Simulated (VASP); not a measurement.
HgSe2:

```
CELL_PARAMETERS angstrom
4.26415 0.00000 0.00000
-2.13208 3.69287 0.00000
0.00000 0.00000 4.60415
ATOMIC_POSITIONS crystal
Hg 0.00000 0.00000 0.00000
Se 0.33333 0.66667 0.50000
Se 0.66667 0.33333 0.50000
```

* Program: VASP 6.6.1
* Task: relaxation of cell and atoms
* Functional: PBE
* Potentials or basis: VASP PAW PBE potentials, release 64 (Hg, Se)
* Cutoff: 500 eV
* k mesh: 6 × 6 × 4
* Occupations: gaussian, width 0.1 eV
* Spin: no spin polarisation

At the start: pressure 10.6 GPa; volume 24.17 Å³/atom.

Q: How do energy, volume and symmetry change on relaxing?

A: Over 11 steps the energy falls by 157.2 meV/atom and the volume is 25.16 Å³/atom (+4.1 %); space group P6/mmm (No. 191, to 0.1 Å) before and after.

Step by step:
| step | energy change (eV) | largest force (eV/Å) | pressure (GPa) | volume (Å³) |
| --- | --- | --- | --- | --- |
| 1 | 0.0000 | 0.0000 | 10.62 | 72.50 |
| 2 | -0.4044 | 0.0000 | -2.18 | 90.47 |
| 3 | -0.4484 | 0.0000 | -0.01 | 85.25 |
| 4 | -0.4484 | 0.0000 | -0.15 | 85.52 |
| 5 | -0.4488 | 0.0000 | -0.15 | 85.36 |
| 6 | -0.4501 | 0.0000 | -0.16 | 84.87 |
| 7 | -0.4524 | 0.0000 | -0.16 | 83.90 |
| 8 | -0.4561 | 0.0000 | -0.17 | 81.92 |
| 9 | -0.4673 | 0.0000 | -0.17 | 77.83 |
| 10 | -0.4306 | 0.0000 | 1.85 | 69.17 |
| 11 | -0.4716 | 0.0000 | 0.05 | 75.49 |

Final structure:
```cif
data_structure
_symmetry_space_group_name_H-M 'P 1'
_symmetry_Int_Tables_number 1
_cell_length_a 4.6833
_cell_length_b 4.6833
_cell_length_c 3.9740
_cell_angle_alpha 90.000
_cell_angle_beta 90.000
_cell_angle_gamma 120.000
_cell_volume 75.49
loop_
_atom_site_label
_atom_site_type_symbol
_atom_site_fract_x
_atom_site_fract_y
_atom_site_fract_z
_atom_site_occupancy
Hg1 Hg 0.00000 0.00000 0.00000 1
Se1 Se 0.33333 0.66667 0.50000 1
Se2 Se 0.66667 0.33333 0.50000 1
```

Run time: the PBE cell relaxation behind this (3 atoms in its input) took 3.1 min of wall time on one MPI rank of Intel Xeon (Emerald Rapids). The command was `mpirun -np 1 vasp_std > vasp.out`. The host was shared with other jobs.
